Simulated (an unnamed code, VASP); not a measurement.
# One calculation of BiOs3, two programs

```
CELL_PARAMETERS angstrom
-2.04980 2.04980 3.93070
2.04980 -2.04980 3.93070
2.04980 2.04980 -3.93070
ATOMIC_POSITIONS crystal
Bi 0.00000 0.00000 0.00000
Os 0.50000 0.50000 0.00000
Os 0.25000 0.75000 0.50000
Os 0.75000 0.25000 0.50000
```

Alike in both runs: functional PBE; k mesh 16 × 16 × 16; occupations gaussian, width 0.1 eV; no spin polarisation.

The unnamed code relaxed the structure, and its values are those at the end. VASP's run is a single point on that final structure, the one shown.

|  | VASP | unnamed code |
| --- | --- | --- |
| version | VASP 6.6.1 | unnamed code |
| potentials or method | VASP PAW PBE potentials, release 64 (Bi_d, Os) | scalar-relativistic, plane waves, PAW |
| plane-wave cutoff (eV) | 520 | 420 |
| valence electrons in the cell | 39 | 63 |

|  | VASP | unnamed code | unnamed code less VASP |
| --- | --- | --- | --- |
| gap on the k mesh at the Fermi level (eV) | none | none | - |
| pressure (GPa) | 0.2 | 0.0 | -0.23 |

A gap of «none» marks a metal or a gap that the smearing closes. VASP's potentials hold 39 valence electrons a cell and the unnamed code's 63, so a difference there can come from the potentials and not from the codes.

Neither program's run includes spin-orbit coupling.

Time and hardware:

|  | unnamed code | VASP |
| --- | --- | --- |
| wall time | 53 s | not given |
| run on | 1 thread | 1 core |
| processor | AMD EPYC 9B45 (Zen 5) | Intel Xeon 6975P-C (Granite Rapids) |
| launch command | `dft run input.yaml --threads 1 --pin off --max-ram 2560MiB --backend cpu --events-out ev --progress --plain --runs-dir out` | `mpirun -np 1 vasp_std > vasp.out` |

Each run was timed once on a shared host, so it is rough. The unnamed code's time covers its whole relaxation, of 4 steps. The unnamed code was a development build.
